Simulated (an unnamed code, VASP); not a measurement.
## Li2S: VASP beside the unnamed code

```
CELL_PARAMETERS angstrom
2.01719 1.16462 3.29399
-2.01719 1.16462 3.29399
0.00000 -2.32925 3.29399
ATOMIC_POSITIONS crystal
Li 0.74999 0.74999 0.74999
Li 0.25001 0.25001 0.25001
S 0.00000 0.00000 0.00000
```

Alike in both runs: functional PBE; k mesh 9 × 9 × 9; occupations gaussian, width 0.02 eV; no spin polarisation.

The unnamed code relaxed the structure, and its values are those at the end. VASP's run is a single point on that final structure, the one shown.

|  | VASP | unnamed code |
| --- | --- | --- |
| version | VASP 6.6.1 | unnamed code |
| potentials or method | VASP PAW PBE potentials, release 64 (Li_sv, S), cutoff 750 eV | scalar-relativistic, plane waves, PAW |
| valence electrons in the cell | 12 | 12 |

VASP gave:

```
gap on the k mesh at the Fermi level (eV) : 3.48
least direct gap on the mesh (eV)         : 4.25
pressure (GPa)                            : -0.1
```

Task: Estimate the unnamed code's values.

Result: gap on the k mesh at the Fermi level (eV): 3.48; least direct gap on the mesh (eV): 4.25; pressure (GPa): 0.0.

Cost of the runs:

- unnamed code: 14 s of wall time on 1 thread (processor not recorded), started by `dft run input.yaml --threads 1 --pin off --max-ram 1331MiB --backend cpu --events-out ev --progress --plain --runs-dir out`.

Each run was timed once on a shared host, so it is rough. The unnamed code's time covers its whole relaxation, of 5 steps. The unnamed code was a development build. These times show the scale of the cost.
